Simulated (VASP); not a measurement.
# Sr2Ni2O3F (P1) in VASP: single point with BLYP

Aim: the single point of Sr2Ni2O3F with BLYP.

Program: VASP 6.6.1. These are calculated values, not measurements. Logs are shortened: lines on timing, memory, paths and dates and some standing lists are left out, and cuts for length are marked.

### Step 1. The cell of the first run

The typed cell holds 8 atoms: a = 3.607 Å, b = 8.240 Å, c = 3.874 Å, α = 89.25°, β = 90.82°, γ = 77.51°.

### Step 2. Single point, BLYP

Input file INCAR:

```
SYSTEM = Sr2Ni2O3F
PREC = Accurate
ENCUT = 520
EDIFF = 1E-6
ISMEAR = -1
SIGMA = 0.1
LREAL = .False.
LASPH = .True.
NELM = 120
ALGO = Normal
ISIF = 2
LWAVE = .False.
LCHARG = .False.
GGA = B5
ALDAX = 1.0
AGGAX = 1.0
AGGAC = 1.0
ALDAC = 0.0
NBANDS = 42
NELECT = 66.0
GGA_COMPAT = .False.
```

Input file KPOINTS:

```
regular mesh
0
Gamma
  5 3 5
  0 0 0
```

Input file POSCAR:

```
Sr2Ni2O3F
1.0
    3.6068110000      0.0047310000      0.0255020000
    1.7925960000     -8.0420160000     -0.0541550000
   -0.0278810000     -0.0320180000     -3.8736630000
Sr Ni F O
2 2 1 3
Direct
    0.3321180000      0.3382940000      0.7492620000
    0.6642990000      0.6564870000      0.2567830000
    0.0663680000      0.8777220000      0.7602780000
    0.9357950000      0.1236410000      0.2662250000
    0.9352290000      0.1101550000      0.7477410000
    0.0663550000      0.8853350000      0.2435510000
    0.1738830000      0.6395820000      0.7658110000
    0.8111440000      0.3697350000      0.2459540000
```

Potentials or basis: VASP PAW PBE potentials, release 64 (Sr_sv, Ni, F, O).

Command:

```bash
$ cat potpaw_PBE.64/Sr_sv/POTCAR potpaw_PBE.64/Ni/POTCAR potpaw_PBE.64/F/POTCAR potpaw_PBE.64/O/POTCAR > POTCAR
$ mpirun -np 1 vasp_std > vasp.out
```

OUTCAR:

```text
SYSTEM = Sr2Ni2O3F
   PREC = Accurate
   ENCUT = 520
   EDIFF = 1E-6
   ISMEAR = -1
   LREAL = .False.
   LASPH = .True.
   NELM = 120
   ISIF = 2
   GGA = B5
   NELECT = 66.0

 ion  position               nearest neighbor table
   1  0.332  0.338  0.749-   7 2.43   5 2.55   5 2.60   8 2.62   8 2.66   8 2.67   8 2.68   4 3.13
                             4 3.15   4 3.16   4 3.20   2 3.64   2 3.65   2 3.69   2 3.75
   2  0.664  0.656  0.257-   8 2.31   6 2.54   7 2.60   6 2.62   7 2.65   7 2.66   7 2.69   3 3.12
                             3 3.20   3 3.21   3 3.22   1 3.64   1 3.65   1 3.69   1 3.75
   3  0.066  0.878  0.760-   5 1.87   6 1.87   7 1.92   6 2.00   4 2.73   4 2.81   2 3.12   2 3.20
                             2 3.21   2 3.22
   4  0.936  0.124  0.266-   5 1.87   6 1.92   8 1.98   5 2.01   3 2.73   3 2.81   1 3.13   1 3.15
                             1 3.16   1 3.20
   5  0.935  0.110  0.748-   4 1.87   3 1.87   4 2.01   1 2.55   1 2.60
   6  0.066  0.885  0.244-   3 1.87   4 1.92   3 2.00   2 2.54   2 2.62
   7  0.174  0.640  0.766-   3 1.92   1 2.43   2 2.60   2 2.65   2 2.66   2 2.69
   8  0.811  0.370  0.246-   4 1.98   2 2.31   1 2.62   1 2.66   1 2.67   1 2.68

  LATTYP: Found a triclinic cell.
 ALAT       =     8.2491125938
 B/A-ratio  =     0.4372475483
 C/A-ratio  =     0.4696136233
 COS(alpha) =     0.0142777071
 COS(beta)  =     0.0193010189
 COS(gamma) =     0.2212705667

  Lattice vectors:

 A1 = (  -1.8142150000,  -8.0467470000,  -0.0796570000)
 A2 = (  -3.6068110000,  -0.0047310000,  -0.0255020000)
 A3 = (  -0.0278810000,  -0.0320180000,  -3.8736630000)

Analysis of symmetry for initial positions (statically):
=====================================================================
 Subroutine PRICEL returns:
 Original cell was already a primitive cell.

 Routine SETGRP: Setting up the symmetry group for a
 triclinic supercell.

 Subroutine GETGRP returns: Found  1 space group operations
 (whereof  1 operations were pure point group operations)
 out of a pool of  2 trial point group operations.

The static configuration has the point symmetry C_1 .

Analysis of symmetry for dynamics (positions and initial velocities):
=====================================================================
 Subroutine PRICEL returns:
 Original cell was already a primitive cell.

 Routine SETGRP: Setting up the symmetry group for a
 triclinic supercell.

 Subroutine GETGRP returns: Found  1 space group operations
 (whereof  1 operations were pure point group operations)
 out of a pool of  2 trial point group operations.

The dynamic configuration has the point symmetry C_1 .

 Subroutine INISYM returns: Found  1 space group operations
 (whereof  1 operations are pure point group operations),
 and found     1 'primitive' translations

----------------------------------------------------------------------------------------

                                     Primitive cell

  volume of cell :     112.3790

  direct lattice vectors                    reciprocal lattice vectors
     3.606811000  0.004731000  0.025502000     0.277189882  0.061803555 -0.002505937
     1.792596000 -8.042016000 -0.054155000     0.000155810 -0.124319111  0.001026446
    -0.027881000 -0.032018000 -3.873663000     0.001822683  0.002144899 -0.258184435

  length of vectors
     3.606904258  8.239560336  3.873895654     0.284007376  0.124323446  0.258199778

  position of ions in fractional coordinates (direct lattice)
     0.332118000  0.338294000  0.749262000
     0.664299000  0.656487000  0.256783000
     0.066368000  0.877722000  0.760278000
     0.935795000  0.123641000  0.266225000
     0.935229000  0.110155000  0.747741000
     0.066355000  0.885335000  0.243551000
     0.173883000  0.639582000  0.765811000
     0.811144000  0.369735000  0.245954000

  ion indices of the primitive-cell ions
   primitive index   ion index
                 1           1
                 2           2
                 3           3
                 4           4
                 5           5
                 6           6
                 7           7
                 8           8

----------------------------------------------------------------------------------------

 KPOINTS: regular mesh

Automatic generation of k-mesh.
 Grid dimensions read from file:
 generate k-points for:    5    3    5

 Generating k-lattice:

  Cartesian coordinates                     Fractional coordinates (reciprocal lattice)
     0.055437976  0.012360711 -0.000501187     0.200000000 -0.000000000 -0.000000000
     0.000051937 -0.041439704  0.000342149    -0.000000000  0.333333333  0.000000000
     0.000364537  0.000428980 -0.051636887    -0.000000000  0.000000000  0.200000000

  Length of vectors
     0.056801475  0.041441149  0.051639956

  Shift w.r.t. Gamma in fractional coordinates (k-lattice)
     0.000000000  0.000000000  0.000000000

 Subroutine IBZKPT returns following result:
 ===========================================

 Found     38 irreducible k-points:

 Following reciprocal coordinates:
            Coordinates               Weight
  0.000000  0.000000  0.000000      1.000000
  0.200000 -0.000000 -0.000000      2.000000
  0.400000  0.000000 -0.000000      2.000000
 -0.000000  0.333333  0.000000      2.000000
  0.200000  0.333333 -0.000000      2.000000
  0.400000  0.333333  0.000000      2.000000
[... 16 lines left out ...]
 -0.200000 -0.333333  0.200000      2.000000
 -0.000000  0.000000  0.400000      2.000000
 [... further k-points ...]
   k-points           NKPTS =     38   k-points in BZ     NKDIM =     38   number of bands    NBANDS=     42
   number of dos      NEDOS =    301   number of ions     NIONS =      8
   total plane-waves  NPLWV =  53760
   dimension x,y,z NGX =    28 NGY =   64 NGZ =   30
   dimension x,y,z NGXF=    56 NGYF=  128 NGZF=   60
   ions per type =               2   2   1   3
   NGX,Y,Z   is equivalent  to a cutoff of  12.91, 12.91, 12.87 a.u.
   NGXF,Y,Z  is equivalent  to a cutoff of  25.81, 25.83, 25.75 a.u.
 SYSTEM =  Sr2Ni2O3F
   PREC   = accura    normal or accurate (medium, high low for compatibility)
   ISTART =      0    job   : 0-new  1-cont  2-samecut
   ICHARG =      2    charge: 1-file 2-atom 10-const
   ISPIN  =      1    spin polarized calculation?
   LNONCOLLINEAR =      F non collinear calculations
   LSORBIT =      F    spin-orbit coupling
   LASPH  =      T    aspherical Exc in radial PAW
   ENCUT  =  520.0 eV  38.22 Ry    6.18 a.u.   6.71 15.32  7.20*2*pi/ulx,y,z
   NELM   =    120;   NELMIN=  2; NELMDL= -5     # of ELM steps
   EDIFF  = 0.1E-05   stopping-criterion for ELM
   LREAL  =      F    real-space projection
   EDIFFG = 0.1E-04   stopping-criterion for IOM
   NSW    =      0    number of steps for IOM
   IBRION =     -1    ionic relax: 0-MD 1-quasi-New 2-CG
   NFREE  =      0    steps in history (QN), initial steepest desc. (CG)
   ISIF   =      2    stress and relaxation
   ISYM   =      2    0-nonsym 1-usesym 2-fastsym
   POTIM  = 0.5000    time-step for ionic-motion
   TEBEG  =    0.0;   TEEND  =   0.0 temperature during run
   PSTRESS=    0.0 pullay stress
   NELECT =      66.0000    total number of electrons
   NUPDOWN=      -1.0000    fix difference up-down
   EMIN   =  10.00;   EMAX   =-10.00  energy-range for DOS
   EFERMI =   0.00;   METHOD = LEGACY
   ISMEAR =    -1;   SIGMA  =   0.10  broadening in eV -4-tet -1-fermi 0-gaus
   EFERMI_NEDOS =   21; number of points for ismear=-14 and -15
   IALGO  =     38    algorithm
   IMIX   =      4    mixing-type and parameters
     AMIX     =   0.40;   BMIX     =  1.00
     AMIX_MAG =   1.60;   BMIX_MAG =  1.00
  volume/ion in A,a.u.               =      14.05        94.80
  Fermi-wavevector in a.u.,A,eV,Ry     =   1.370969  2.590756 25.572924  1.879557
  Thomas-Fermi vector in A             =   2.496708
   LORBIT       =      0    0 simple, 1 ext, 2 COOP (PROOUT), +10 PAW based schemes
   GGA     = B5    functional components
   LHFCALC =     F    Hartree Fock is set to
   AEXX    =    0.0000 exact exchange contribution
   IVDW    =     0    specifies the selected vdW correction
   LEPSILON=     F    determine dielectric tensor
   LRPA    =     F    only Hartree local field effects (RPA)
 non-spin polarized calculation
  energy-cutoff  :      520.00
  volume of cell :      112.38
 maximum number of plane-waves:      3039
   NGX = 13   NGY = 31   NGZ = 15

 number of electron      66.0000004 magnetization

 Free energy of the ion-electron system (eV)
  ---------------------------------------------------
  ext. energy  EPLUGINS =         0.00000000
  ---------------------------------------------------
  free energy    TOTEN  =       -36.81703219 eV

  energy without entropy =      -36.73760616  energy(sigma->0) =      -36.77731917

 E-fermi :   6.2937     XC(G=0): -10.1442

 val. band max:        6.2927545979   @ k =  -0.2000  -0.3333   0.2000
 cond. band min:       6.3173871282   @ k =  -0.2000   0.3333   0.2000
 fundamental gap:      0.0246325303
 Fermi energy:         6.2936943584

 k-point     1 :       0.0000    0.0000    0.0000
  band No.  band energies     occupation
      1     -30.4239      2.00000
      2     -29.5329      2.00000
      3     -21.2318      2.00000
      4     -13.8295      2.00000
      5     -13.5815      2.00000
      6     -13.1156      2.00000
[... 34 lines left out ...]
     41      10.3634      0.00000
     42      10.7666      0.00000

 k-point     2 :       0.2000   -0.0000   -0.0000
  band No.  band energies     occupation
      1     -30.4047      2.00000
      2     -29.5158      2.00000
      3     -21.2307      2.00000
      4     -13.9742      2.00000
      5     -13.7841      2.00000
      6     -13.2015      2.00000
[... 34 lines left out ...]
     41      10.6058      0.00000
     42      11.1949      0.00000

 k-point     3 :       0.4000    0.0000   -0.0000
  band No.  band energies     occupation
      1     -30.3733      2.00000
      2     -29.4879      2.00000
      3     -21.2301      2.00000
      4     -14.2482      2.00000
      5     -14.0942      2.00000
      6     -13.1471      2.00000
[... 34 lines left out ...]
     41      11.0238      0.00000
     42      11.3207      0.00000

 k-point     4 :      -0.0000    0.3333    0.0000
  band No.  band energies     occupation
      1     -30.4238      2.00000
      2     -29.5329      2.00000
      3     -21.2320      2.00000
      4     -13.8784      2.00000
      5     -13.5392      2.00000
      6     -13.0758      2.00000
[... 844 lines left out ...]
     41      11.3406      0.00000
     42      11.5712      0.00000

 k-point    23 :      -0.2000   -0.3333    0.2000
  band No.  band energies     occupation
      1     -30.3969      2.00000
      2     -29.5084      2.00000
      3     -21.1948      2.00000
      4     -14.0115      2.00000
      5     -13.7430      2.00000
      6     -13.2374      2.00000
[... 34 lines left out ...]
     41      10.7628      0.00000
     42      10.9917      0.00000

 k-point    24 :      -0.0000    0.0000    0.4000
  band No.  band energies     occupation
      1     -30.4012      2.00000
      2     -29.5126      2.00000
      3     -21.1364      2.00000
      4     -14.3068      2.00000
      5     -13.8973      2.00000
      6     -13.3100      2.00000
[... 34 lines left out ...]
     41      10.9391      0.00000
     42      11.3678      0.00000

 [... further k-points ...]
[... 5 lines left out ...]
  --------------------------------------------------------------------------------------
  -------------------------------------------------------------------------------------
  Total       10.4839604     18.8118526     20.9859601      0.2986823     -0.6475232     -0.2843499
  in kB      149.4688634    268.1988597    299.1949119      4.2582868     -9.2316796     -4.0539509
  external PRESSURE =     238.9542117 kB  Pullay stress =       0.0000000 kB

 VOLUME and BASIS-vectors are now :
 -----------------------------------------------------------------------------
  energy-cutoff  :      520.00
  volume of cell :      112.38
      direct lattice vectors                 reciprocal lattice vectors
     3.606811000  0.004731000  0.025502000     0.277189882  0.061803555 -0.002505937
     1.792596000 -8.042016000 -0.054155000     0.000155810 -0.124319111  0.001026446
    -0.027881000 -0.032018000 -3.873663000     0.001822683  0.002144899 -0.258184435

 POSITION                                       TOTAL-FORCE (eV/Angst)
 -----------------------------------------------------------------------------------
      1.78342     -2.74298     -2.91224        -0.124242      0.242711     -0.163343
      3.56566     -5.28456     -1.01330         0.177750     -2.036780     -0.025757
      1.79158     -7.08268     -2.99090        -0.040476      2.237783      0.825797
      3.58945     -0.99842     -1.01410         0.067125     -0.210578      1.568346
      3.54981     -0.90538     -2.87861         0.001099     -1.844899     -1.237595
      1.81959     -7.12736     -0.98969        -0.120724     -0.279824     -1.026904
      1.75232     -5.16723     -2.99670         0.032433      1.324522      0.203911
      3.58157     -2.97745     -0.95208         0.007035      0.567065     -0.144455
 -----------------------------------------------------------------------------------
    total drift:                               -0.000076      0.000166     -0.000709

  FREE ENERGIE OF THE ION-ELECTRON SYSTEM (eV)
  ---------------------------------------------------
  free  energy   TOTEN  =       -36.8170321918 eV

  energy  without entropy=      -36.7376061566  energy(sigma->0) =      -36.77731917
```

It took 6.2 min on 1 thread of Intel Xeon (Emerald Rapids), shared host; peak memory 0.33 GiB.

Results:

* Free energy: -36.8170 eV
* Largest force: 2.386 eV/Å

Forces on the atoms (eV/Å):
```
Sr  -0.124  0.243 -0.163
Sr   0.178 -2.037 -0.026
Ni  -0.040  2.238  0.826
Ni   0.067 -0.211  1.568
F    0.001 -1.845 -1.238
O   -0.121 -0.280 -1.027
O    0.032  1.325  0.204
O    0.007  0.567 -0.144
```

Caveat: the cell carries a net charge on a neutralising background, which shifts energy and pressure; the cell is charged against a uniform background, so pressure and absolute levels hang on convention; the PAW data sets were made with another functional, which shifts forces and pressure a little; the run has no spin polarisation; semilocal functionals often make such compounds metallic where correlation or magnetic order opens a gap, which also shifts bond lengths.
